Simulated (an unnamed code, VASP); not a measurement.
## Two plane-wave programs on NaB2

```
Na B
1.0
     3.38065    0.00000    0.00000
    -1.69033    2.92773    0.00000
     0.00000    0.00000    4.27998
Na B
1 2
Direct
  0.00000 0.00000 0.00000
  0.66667 0.33333 0.58437
  0.33333 0.66667 0.41563
```

Change from the starting cell: species swapped into the CaSi2 type (P-3m1, No. 164).

Alike in both runs: task relaxation of cell and atoms; functional PBE; k mesh 6 × 6 × 4; occupations gaussian, width 0.1 eV; no spin polarisation.

|  | VASP | unnamed code |
| --- | --- | --- |
| version | VASP 6.6.1 | unnamed code |
| potentials or method | VASP PAW PBE potentials, release 64 (Na_pv, B), cutoff 600 eV | scalar-relativistic, plane waves, PAW |
| valence electrons in the cell | 13 | 15 |

The unnamed code gave:

* gap on the k mesh at the Fermi level, each at its own relaxed structure (eV): none
* relaxed volume (Å³/atom): 11.45
* relaxed length of the cell vector where the two differ most in proportion (Å): 4.299

Question: What did VASP give for the same quantities?

Answer: gap on the k mesh at the Fermi level, each at its own relaxed structure (eV): none; relaxed volume (Å³/atom): 11.48; relaxed length of the cell vector where the two differ most in proportion (Å): 4.311.

A gap of «none» marks a metal or a gap that the smearing closes. VASP's potentials hold 13 valence electrons a cell and the unnamed code's 15, so a difference there can come from the potentials and not from the codes.

The k mesh is coarse, so the values compare programs but aren't converged. Noted on VASP's run: the volume moved by over 15 %.

Time and hardware:

- unnamed code: 5.5 s of wall time on 1 thread of an Arm Neoverse V2, started by `dft run input.yaml --threads 1 --pin off --max-ram 2560MiB --backend cpu --events-out ev --progress --plain --runs-dir out`.

Each run was timed once on a shared host, so it is rough. The unnamed code's time covers its whole relaxation, of 7 steps. The unnamed code was a development build.
